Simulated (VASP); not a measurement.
Runs of VASP 6.6.1 on FeO. It takes space group F-43m (No. 216, cubic). Conventional cell: a = 4.764 Å, b = 4.764 Å, c = 4.764 Å, α = 90.00°, β = 90.00°, γ = 90.00°. Fe (site symmetry -43m) has 4 O at 2.06 Å within 2.7 Å. O (site symmetry -43m) has 4 Fe at 2.06 Å within 2.7 Å. 

```csv
spin,fixed moment (μB),gap on the mesh (eV),pressure (GPa),moment (μB)
"collinear, ferromagnetic start",3.6,-,(a),3.60
"collinear, ferromagnetic start",-,none,(b),4.05
off,-,none,-40.5,-
"collinear, zero start",0.0,-,-40.6,0.00
"collinear, ferromagnetic start",4.0,-,-21.4,4.00
```

Alike in all rows: task single point; level LDA+U; potentials or basis VASP PAW LDA potentials, release 64 (Fe, O); Fe d U = 3.0 eV, J = 0.7 eV; cell as given; k mesh 7 × 7 × 7; cutoff (eV) 600; smearing gaussian 0.05 eV.

Question: Fill in the values left out.

Answer: (a) -24.1; (b) -21.1.

Caveats: the cell stands under tension; a cell with one magnetic atom can't hold antiferromagnetic order, which such compounds often take (at least some runs); the total moment is fixed, so each spin has its own Fermi level and the state may be an excited one (at least some runs); U without spin polarisation on a metal has little footing (at least some runs); the total moment is fixed, so each spin has its own Fermi level (at least some runs).

A gap of «none» marks levels without a gap at the run's occupations.

Run times: 5 timed runs behind this (LDA+U single point; inputs of 2 atoms) took 10 to 30 s of wall time each (median 22 s), on one MPI rank of Intel Xeon Platinum 8259CL (Skylake/Cascade Lake). Launch command: `mpirun -np 1 vasp_std > vasp.out`. The hosts were shared, so the times are rough.
